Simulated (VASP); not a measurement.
# GaP (Imm2) in VASP: notebook

Runs on GaP. Level: r2SCAN. Tasks: single point.

Everything below comes from runs of VASP 6.6.1. Logs are shortened: lines on timing, memory, paths and dates and some standing lists are left out, and cuts for length are marked.

## 1. The cell of the first run

It takes space group Imm2 (No. 44, orthorhombic). Conventional cell: a = 3.816 Å, b = 3.893 Å, c = 5.450 Å, α = 90.00°, β = 90.00°, γ = 90.00°. Within 3.1 Å of Ga (site symmetry mm2) lie 4 P at 2.34 to 2.38 Å. P (site symmetry mm2) has 4 Ga at 2.34 to 2.38 Å within 3.1 Å.

## 2. Single point, r2SCAN (strain -0.0200 x Voigt [0, 0, 0, 0, 0, 1])

The input, POSCAR:

```
GaP
1.0
   -0.0272525000      2.7252500000      2.7252500000
    2.7252500000     -0.0272525000      2.7252500000
    2.6979975000      2.6979975000      0.0000000000
Ga P
1 1
Direct
    0.0000000000      0.0000000000      0.0000000000
    0.7500000000      0.7500000000      0.7500000000
```

The input, INCAR.step1:

```
PREC = Accurate
ENCUT = 520
ISMEAR = 0
SIGMA = 0.05
LREAL = F
LASPH = T
NELM = 60
NBANDS = 16
GGA = PE
ALGO = Normal
EDIFF = 1E-4
LWAVE = T
LCHARG = F
```

The input, INCAR.step2:

```
PREC = Accurate
ENCUT = 520
EDIFF = 1E-6
ISMEAR = 0
SIGMA = 0.05
LREAL = F
LASPH = T
NELM = 60
ALGO = Normal
ISIF = 2
LWAVE = F
LCHARG = F
METAGGA = R2SCAN
LMIXTAU = T
NBANDS = 16
ISTART = 1
```

The input, KPOINTS:

```
regular mesh
0
Gamma
  8 8 8
```

Potentials or basis: VASP PAW PBE potentials, release 64 (Ga_d, P).

Launch:

```console
$ cat potpaw_PBE.64/Ga_d/POTCAR potpaw_PBE.64/P/POTCAR > POTCAR
$ cp INCAR.step1 INCAR
$ mpirun -np 1 vasp_std > vasp.out
$ cp INCAR.step2 INCAR
$ mpirun -np 1 vasp_std > vasp.out
```

OUTCAR:

```text
PREC = Accurate
   ENCUT = 520
   EDIFF = 1E-6
   ISMEAR = 0
   LREAL = F
   LASPH = T
   NELM = 60
   ISIF = 2
   METAGGA = R2SCAN
   ISTART = 1

 ion  position               nearest neighbor table
   1  0.000  0.000  0.000-   2 2.34   2 2.34   2 2.38   2 2.38
   2  0.750  0.750  0.750-   1 2.34   1 2.34   1 2.38   1 2.38

  LATTYP: Found a body centered orthorhombic cell.
 ALAT       =     3.8155446557
 B/A-ratio  =     1.0202020202
 C/A-ratio  =     1.4284985479

  Lattice vectors:

 A1 = (   0.0272525000,  -2.7252500000,  -2.7252500000)
 A2 = (  -0.0272525000,   2.7252500000,  -2.7252500000)
 A3 = (   2.7252500000,  -0.0272525000,   2.7252500000)

Analysis of symmetry for initial positions (statically):
=====================================================================
 Subroutine PRICEL returns:
 Original cell was already a primitive cell.

 Routine SETGRP: Setting up the symmetry group for a
 body centered orthorhombic supercell.

 Subroutine GETGRP returns: Found  4 space group operations
 (whereof  4 operations were pure point group operations)
 out of a pool of  8 trial point group operations.

The static configuration has the point symmetry C_2v.

Analysis of symmetry for dynamics (positions and initial velocities):
=====================================================================
 Subroutine PRICEL returns:
 Original cell was already a primitive cell.

 Routine SETGRP: Setting up the symmetry group for a
 body centered orthorhombic supercell.

 Subroutine GETGRP returns: Found  4 space group operations
 (whereof  4 operations were pure point group operations)
 out of a pool of  8 trial point group operations.

The dynamic configuration has the point symmetry C_2v.

 Subroutine INISYM returns: Found  4 space group operations
 (whereof  4 operations are pure point group operations),
 and found     1 'primitive' translations

----------------------------------------------------------------------------------------

                                     Primitive cell

  volume of cell :      40.4767

  direct lattice vectors                    reciprocal lattice vectors
    -0.027252500  2.725250000  2.725250000    -0.181652878  0.181652878  0.183469406
     2.725250000 -0.027252500  2.725250000     0.181652878 -0.181652878  0.183469406
     2.697997500  2.697997500  0.000000000     0.185322633  0.185322633 -0.183469406

  length of vectors
     3.854181862  3.854181862  3.815544656     0.315684271  0.315684271  0.319921834

  position of ions in fractional coordinates (direct lattice)
     0.000000000  0.000000000  0.000000000
     0.750000000  0.750000000  0.750000000

  ion indices of the primitive-cell ions
   primitive index   ion index
                 1           1
                 2           2

----------------------------------------------------------------------------------------

 KPOINTS: regular mesh

Automatic generation of k-mesh.
 Grid dimensions read from file:
 generate k-points for:    8    8    8

 Generating k-lattice:

  Cartesian coordinates                     Fractional coordinates (reciprocal lattice)
    -0.022706610  0.022706610  0.022933676     0.125000000  0.000000000  0.000000000
     0.022706610 -0.022706610  0.022933676     0.000000000  0.125000000  0.000000000
     0.023165329  0.023165329 -0.022933676     0.000000000  0.000000000  0.125000000

  Length of vectors
     0.039460534  0.039460534  0.039990229

  Shift w.r.t. Gamma in fractional coordinates (k-lattice)
     0.000000000  0.000000000  0.000000000

 Subroutine IBZKPT returns following result:
 ===========================================

 Found     95 irreducible k-points:

 Following reciprocal coordinates:
            Coordinates               Weight
  0.000000  0.000000  0.000000      1.000000
  0.125000  0.000000  0.000000      4.000000
  0.250000  0.000000  0.000000      4.000000
  0.375000  0.000000  0.000000      4.000000
  0.500000  0.000000  0.000000      2.000000
  0.125000  0.125000  0.000000      2.000000
[... 16 lines left out ...]
  0.125000  0.000000  0.125000      4.000000
  0.250000  0.000000  0.125000      8.000000
 [... further k-points ...]
   k-points           NKPTS =     95   k-points in BZ     NKDIM =     95   number of bands    NBANDS=     16
   number of dos      NEDOS =    301   number of ions     NIONS =      2
   total plane-waves  NPLWV =  25200
   dimension x,y,z NGX =    30 NGY =   30 NGZ =   28
   dimension x,y,z NGXF=    60 NGYF=   60 NGZF=   56
   ions per type =               1   1
   NGX,Y,Z   is equivalent  to a cutoff of  12.94, 12.94, 12.20 a.u.
   NGXF,Y,Z  is equivalent  to a cutoff of  25.88, 25.88, 24.40 a.u.
 SYSTEM =  unknown system
   PREC   = accura    normal or accurate (medium, high low for compatibility)
   ISTART =      1    job   : 0-new  1-cont  2-samecut
   ICHARG =      0    charge: 1-file 2-atom 10-const
   ISPIN  =      1    spin polarized calculation?
   LNONCOLLINEAR =      F non collinear calculations
   LSORBIT =      F    spin-orbit coupling
   LASPH  =      T    aspherical Exc in radial PAW
   ENCUT  =  520.0 eV  38.22 Ry    6.18 a.u.   7.17  7.17  7.09*2*pi/ulx,y,z
   NELM   =     60;   NELMIN=  2; NELMDL=  0     # of ELM steps
   EDIFF  = 0.1E-05   stopping-criterion for ELM
   LREAL  =      F    real-space projection
   EDIFFG = 0.1E-04   stopping-criterion for IOM
   NSW    =      0    number of steps for IOM
   IBRION =     -1    ionic relax: 0-MD 1-quasi-New 2-CG
   NFREE  =      0    steps in history (QN), initial steepest desc. (CG)
   ISIF   =      2    stress and relaxation
   ISYM   =      2    0-nonsym 1-usesym 2-fastsym
   POTIM  = 0.5000    time-step for ionic-motion
   TEBEG  =    0.0;   TEEND  =   0.0 temperature during run
   PSTRESS=    0.0 pullay stress
   NELECT =      18.0000    total number of electrons
   NUPDOWN=      -1.0000    fix difference up-down
   EMIN   =  10.00;   EMAX   =-10.00  energy-range for DOS
   EFERMI =   0.00;   METHOD = LEGACY
   ISMEAR =     0;   SIGMA  =   0.05  broadening in eV -4-tet -1-fermi 0-gaus
   EFERMI_NEDOS =   21; number of points for ismear=-14 and -15
   IALGO  =     38    algorithm
   IMIX   =      4    mixing-type and parameters
     AMIX     =   0.40;   BMIX     =  1.00
     AMIX_MAG =   1.60;   BMIX_MAG =  1.00
  volume/ion in A,a.u.               =      20.24       136.58
  Fermi-wavevector in a.u.,A,eV,Ry     =   1.249579  2.361362 21.244793  1.561448
  Thomas-Fermi vector in A             =   2.383613
   LORBIT       =      0    0 simple, 1 ext, 2 COOP (PROOUT), +10 PAW based schemes
   METAGGA = R2SCAN    functional components
   LHFCALC =     F    Hartree Fock is set to
   AEXX    =    0.0000 exact exchange contribution
   IVDW    =     0    specifies the selected vdW correction
   LEPSILON=     F    determine dielectric tensor
   LRPA    =     F    only Hartree local field effects (RPA)
 non-spin polarized calculation
 Gauss-broadening in eV      SIGMA  =   0.05
  energy-cutoff  :      520.00
  volume of cell :       40.48
 maximum number of plane-waves:      1103
 NGX is ok and might be reduce to    30
   NGX = 15   NGY = 15   NGZ = 15

 number of electron      17.9999999 magnetization

 Free energy of the ion-electron system (eV)
  ---------------------------------------------------
  ext. energy  EPLUGINS =         0.00000000
  ---------------------------------------------------
  free energy    TOTEN  =       -21.45812420 eV

  energy without entropy =      -21.45812420  energy(sigma->0) =      -21.45812420

 E-fermi :   4.7646     XC(G=0): -10.5493

 val. band max:        4.4979601469   @ k =   0.0000   0.0000   0.0000
 cond. band min:       6.3084282556   @ k =   0.5000   0.5000   0.0000
 fundamental gap:      1.8104681087
 Fermi energy:         4.7646093708

 k-point     1 :       0.0000    0.0000    0.0000
  band No.  band energies     occupation
      1     -10.5299      2.00000
      2     -10.5273      2.00000
      3     -10.5240      2.00000
      4     -10.4133      2.00000
      5     -10.4133      2.00000
      6      -8.5599      2.00000
[... 8 lines left out ...]
     15      14.7374      0.00000
     16      14.7414      0.00000

 k-point     2 :       0.1250    0.0000    0.0000
  band No.  band energies     occupation
      1     -10.5416      2.00000
      2     -10.5250      2.00000
      3     -10.5209      2.00000
      4     -10.4134      2.00000
      5     -10.4131      2.00000
      6      -8.3502      2.00000
[... 8 lines left out ...]
     15      14.1694      0.00000
     16      14.8236      0.00000

 k-point     3 :       0.2500    0.0000    0.0000
  band No.  band energies     occupation
      1     -10.5754      2.00000
      2     -10.5144      2.00000
      3     -10.5108      2.00000
      4     -10.4124      2.00000
      5     -10.4114      2.00000
      6      -7.7600      2.00000
[... 8 lines left out ...]
     15      14.0443      0.00000
     16      15.0721      0.00000

 k-point     4 :       0.3750    0.0000    0.0000
  band No.  band energies     occupation
      1     -10.6050      2.00000
      2     -10.5058      2.00000
      3     -10.5026      2.00000
      4     -10.4092      2.00000
      5     -10.4076      2.00000
      6      -6.9458      2.00000
[... 8 lines left out ...]
     15      15.1857      0.00000
     16      15.3161      0.00000
[... 324 lines left out ...]
 k-point    22 :      -0.0000   -0.0000    0.1250
  band No.  band energies     occupation
      1     -10.5462      2.00000
      2     -10.5222      2.00000
      3     -10.5188      2.00000
      4     -10.4135      2.00000
      5     -10.4132      2.00000
      6      -8.3423      2.00000
[... 8 lines left out ...]
     15      14.1040      0.00000
     16      14.8721      0.00000

 k-point    23 :       0.1250    0.0000    0.1250
  band No.  band energies     occupation
      1     -10.5537      2.00000
      2     -10.5172      2.00000
      3     -10.5166      2.00000
      4     -10.4176      2.00000
      5     -10.4099      2.00000
      6      -8.2755      2.00000
[... 8 lines left out ...]
     15      14.9949      0.00000
     16      15.2195      0.00000

 k-point    24 :       0.2500    0.0000    0.1250
  band No.  band energies     occupation
      1     -10.5787      2.00000
      2     -10.5099      2.00000
      3     -10.5059      2.00000
      4     -10.4206      2.00000
      5     -10.4068      2.00000
      6      -7.8133      2.00000
[... 8 lines left out ...]
     15      15.0377      0.00000
     16      16.3367      0.00000

 [... further k-points ...]

------------------------ aborting loop because EDIFF is reached ----------------------------------------

  FORCE on cell =-STRESS in cart. coord.  units (eV):
  Direction    XX          YY          ZZ          XY          YZ          ZX
  --------------------------------------------------------------------------------------
  -------------------------------------------------------------------------------------
  Total        0.0065700      0.0065700      0.0055371      0.4792930      0.0000000      0.0000000
  in kB        0.2600592      0.2600592      0.2191732     18.9716919      0.0000000      0.0000000
  external PRESSURE =       0.2464305 kB  Pullay stress =       0.0000000 kB

 VOLUME and BASIS-vectors are now :
 -----------------------------------------------------------------------------
  energy-cutoff  :      520.00
  volume of cell :       40.48
      direct lattice vectors                 reciprocal lattice vectors
    -0.027252500  2.725250000  2.725250000    -0.181652878  0.181652878  0.183469406
     2.725250000 -0.027252500  2.725250000     0.181652878 -0.181652878  0.183469406
     2.697997500  2.697997500  0.000000000     0.185322633  0.185322633 -0.183469406

 POSITION                                       TOTAL-FORCE (eV/Angst)
 -----------------------------------------------------------------------------------
      0.00000      0.00000      0.00000        -0.000000     -0.000000      0.148224
      4.04700      4.04700      4.08788         0.000000      0.000000     -0.148224
 -----------------------------------------------------------------------------------
    total drift:                                0.000139      0.000139      0.002020

  FREE ENERGIE OF THE ION-ELECTRON SYSTEM (eV)
  ---------------------------------------------------
  free  energy   TOTEN  =       -21.4581241966 eV

  energy  without entropy=      -21.4581241966  energy(sigma->0) =      -21.45812420
```

Wall time 2.1 min (1 thread of Intel Xeon 6975P-C (Granite Rapids), shared host); peak memory 0.21 GiB.

What came out:

```
Free energy            : -21.4581 eV
Pressure               : 0.0 GPa
Largest force          : 0.148 eV/Å
Band gap on the k mesh : 1.81 eV (least direct gap 2.29 eV)
```

Forces on the atoms (eV/Å):
```
Ga   0.000  0.000  0.148
P    0.000  0.000 -0.148
```

Levels at points of the mesh, in eV from the valence-band top:
```csv
k point,band 7,band 8,band 9,band 10,band 11,band 12
"(0.00, 0.00, 0.00)",-0.07,-0.04,0.00,2.29,4.01,4.18
"(0.50, 0.00, 0.00)",-6.87,-1.16,-1.16,2.09,4.98,5.14
"(0.50, 0.50, 0.00)",-6.99,-2.94,-2.73,1.81,2.14,11.29
"(0.00, 0.00, 0.50)",-6.89,-1.25,-1.25,1.91,4.91,5.07
"(0.50, 0.00, 0.50)",-6.99,-2.83,-2.83,1.88,2.07,11.25
```

Caveat: the cell differs from its parent crystal (strain -0.0200 x Voigt [0, 0, 0, 0, 0, 1]); the PAW data sets were made with another functional, which shifts forces and pressure a little.

## 3. Single point, r2SCAN (strain +0.0150 x Voigt [0, 0, 0, 0, 0, 1])

The input, POSCAR:

```
GaP
1.0
    0.0204393750      2.7252500000      2.7252500000
    2.7252500000      0.0204393750      2.7252500000
    2.7456893750      2.7456893750      0.0000000000
Ga P
1 1
Direct
    0.0000000000      0.0000000000      0.0000000000
    0.7500000000      0.7500000000      0.7500000000
```

The input, INCAR.step1:

```
SYSTEM = GaP
PREC     = Accurate       ! precision mode
ENCUT    = 520            ! plane-wave cutoff, eV
ISMEAR   = 0              ! smearing method
SIGMA    = 0.05           ! smearing width, eV
LREAL    = .False.        ! projectors in reciprocal space
LASPH    = .True.         ! aspherical terms in the spheres
NELM     = 80             ! most SCF steps
NBANDS   = 16             ! bands
GGA      = PE             ! functional
ALGO     = Normal         ! electronic algorithm
EDIFF    = 1E-4           ! SCF threshold, eV
LWAVE    = .True.         ! write WAVECAR
LCHARG   = .False.        ! write CHGCAR
```

The input, INCAR.step2:

```
SYSTEM = GaP
PREC     = Accurate       ! precision mode
ENCUT    = 520            ! plane-wave cutoff, eV
EDIFF    = 1E-6           ! SCF threshold, eV
ISMEAR   = 0              ! smearing method
SIGMA    = 0.05           ! smearing width, eV
LREAL    = .False.        ! projectors in reciprocal space
LASPH    = .True.         ! aspherical terms in the spheres
NELM     = 80             ! most SCF steps
ALGO     = Normal         ! electronic algorithm
ISIF     = 2              ! what is computed and relaxed
LWAVE    = .False.        ! write WAVECAR
LCHARG   = .False.        ! write CHGCAR
METAGGA  = R2SCAN         ! meta-GGA
LMIXTAU  = .True.       
NBANDS   = 16             ! bands
ISTART   = 1
```

The input, KPOINTS:

```
Automatic mesh
0
Gamma
  8 8 8
  0 0 0
```

Potentials or basis: VASP PAW PBE potentials, release 64 (Ga_d, P).

Launch:

```console
$ cat potpaw_PBE.64/Ga_d/POTCAR potpaw_PBE.64/P/POTCAR > POTCAR
$ cp INCAR.step1 INCAR
$ mpirun -np 1 vasp_std > vasp.out
$ cp INCAR.step2 INCAR
$ mpirun -np 1 vasp_std > vasp.out
```

OUTCAR:

```text
SYSTEM = GaP
   PREC = Accurate
   ENCUT = 520
   EDIFF = 1E-6
   ISMEAR = 0
   LREAL = .False.
   LASPH = .True.
   NELM = 80
   ISIF = 2
   METAGGA = R2SCAN
   ISTART = 1

 ion  position               nearest neighbor table
   1  0.000  0.000  0.000-   2 2.35   2 2.35   2 2.37   2 2.37
   2  0.750  0.750  0.750-   1 2.35   1 2.35   1 2.37   1 2.37

  LATTYP: Found a body centered orthorhombic cell.
 ALAT       =     3.8251798695
 B/A-ratio  =     1.0151133501
 C/A-ratio  =     1.4249003147

  Lattice vectors:
[... 646 lines left out ...]

  FORCE on cell =-STRESS in cart. coord.  units (eV):
  Direction    XX          YY          ZZ          XY          YZ          ZX
  --------------------------------------------------------------------------------------
  -------------------------------------------------------------------------------------
  Total        0.0060344      0.0060344      0.0022779     -0.3609608      0.0000000      0.0000000
  in kB        0.2388489      0.2388489      0.0901607    -14.2871638      0.0000000      0.0000000
  external PRESSURE =       0.1892862 kB  Pullay stress =       0.0000000 kB

 VOLUME and BASIS-vectors are now :
 -----------------------------------------------------------------------------
  energy-cutoff  :      520.00
  volume of cell :       40.48
      direct lattice vectors                 reciprocal lattice vectors
     0.020439375  2.725250000  2.725250000    -0.184855825  0.184855825  0.183469406
     2.725250000  0.020439375  2.725250000     0.184855825 -0.184855825  0.183469406
     2.745689375  2.745689375  0.000000000     0.182103629  0.182103629 -0.183469406

 POSITION                                       TOTAL-FORCE (eV/Angst)
 -----------------------------------------------------------------------------------
      0.00000      0.00000      0.00000         0.000000      0.000000     -0.109662
      4.11853      4.11853      4.08788        -0.000000     -0.000000      0.109662
 -----------------------------------------------------------------------------------
    total drift:                                0.000000      0.000000      0.002333

  FREE ENERGIE OF THE ION-ELECTRON SYSTEM (eV)
  ---------------------------------------------------
  free  energy   TOTEN  =       -21.4603813514 eV

  energy  without entropy=      -21.4603813514  energy(sigma->0) =      -21.46038135
```

OSZICAR.step1:

```text
N       E                     dE             d eps       ncg     rms          rms(c)
DAV:   1     0.825789176325E+02    0.82579E+02   -0.89400E+03  3128   0.164E+03
DAV:   2    -0.280169297303E+01   -0.85381E+02   -0.81051E+02  3472   0.318E+02
DAV:   3    -0.927898549449E+01   -0.64773E+01   -0.64550E+01  3792   0.671E+01
DAV:   4    -0.938143662475E+01   -0.10245E+00   -0.10243E+00  3776   0.909E+00
DAV:   5    -0.938337726900E+01   -0.19406E-02   -0.19406E-02  3928   0.111E+00    0.425E+00
DAV:   6    -0.913991467217E+01    0.24346E+00   -0.37954E-01  4704   0.105E+01    0.281E+00
DAV:   7    -0.911266660368E+01    0.27248E-01   -0.95500E-02  4112   0.208E+00    0.112E+00
DAV:   8    -0.911296148870E+01   -0.29489E-03   -0.13318E-02  3600   0.139E+00    0.199E-01
DAV:   9    -0.911336291814E+01   -0.40143E-03   -0.13123E-03  3880   0.493E-01    0.794E-02
DAV:  10    -0.911343179215E+01   -0.68874E-04   -0.87864E-05  3208   0.118E-01
   1 F= -.91134318E+01 E0= -.91134318E+01  d E =-.875402E-11
```

It took 2.3 min on 1 thread of Intel Xeon 6975P-C (Granite Rapids), shared host; peak memory 0.2 GiB.

What came out:

- Free energy: -21.4604 eV
- Pressure: 0.0 GPa
- Largest force: 0.110 eV/Å
- Band gap on the k mesh: 1.84 eV (least direct gap 2.31 eV)

Forces on the atoms (eV/Å):
```
Ga   0.000  0.000 -0.110
P    0.000  0.000  0.110
```

Caveat: the cell differs from its parent crystal (strain +0.0150 x Voigt [0, 0, 0, 0, 0, 1]); the PAW data sets were made with another functional, which shifts forces and pressure a little. A k mesh can miss the band edges.

(Continued in part 2 of 2.)
